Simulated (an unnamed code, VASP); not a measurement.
Hf3Si2O in VASP and in the unnamed code

```
CELL_PARAMETERS angstrom
6.45174 0.00000 0.00000
-3.22587 5.58737 0.00000
0.00000 0.00000 3.71796
ATOMIC_POSITIONS crystal
Hf 0.50000 0.00000 0.50000
Hf 0.00000 0.50000 0.50000
Hf 0.50000 0.50000 0.50000
Si 0.33333 0.66667 0.00000
Si 0.66667 0.33333 0.00000
O 0.00000 0.00000 0.00000
```

Change from the starting cell: species swapped into the PrCo3Ni2 type (P6/mmm, No. 191).

Alike in both runs: task relaxation of cell and atoms; functional PBE; k mesh 3 × 3 × 6; occupations gaussian, width 0.1 eV; no spin polarisation.

```csv
,VASP,unnamed code
version,VASP 6.6.1,unnamed code
potentials or method,"VASP PAW PBE potentials, release 64 (Hf_pv, Si, O)","scalar-relativistic, plane waves, PAW"
plane-wave cutoff (eV),600,420
valence electrons in the cell,44,92
```

The unnamed code gave:

| Quantity | Value |
| --- | --- |
| gap on the k mesh at the Fermi level, each at its own relaxed structure (eV) | none |
| relaxed volume (Å³/atom) | 22.34 |
| relaxed length of the cell vector where the two differ most in proportion (Å) | 6.452 |

Task: Estimate VASP's values.

Result: gap on the k mesh at the Fermi level, each at its own relaxed structure (eV): none; relaxed volume (Å³/atom): 22.26; relaxed length of the cell vector where the two differ most in proportion (Å): 6.443.

A gap of «none» marks a metal or a gap that the smearing closes. VASP's potentials hold 44 valence electrons a cell and the unnamed code's 92, so a difference there can come from the potentials and not from the codes.

The k mesh is coarse, so the values compare programs but aren't converged. Spin-orbit coupling is off throughout.

Cost of the runs:

- unnamed code: 27 s of wall time on 1 thread of an Intel Xeon at 2.5 GHz (Skylake/Cascade Lake), started by `dft run input.yaml --threads 1 --pin off --max-ram 2560MiB --backend cpu --events-out ev --progress --plain --runs-dir out`.

Each time is that of a single run on a shared host, so it is rough. The unnamed code's time covers its whole relaxation, of 2 steps. The unnamed code was a development build. These times show the scale of the cost.
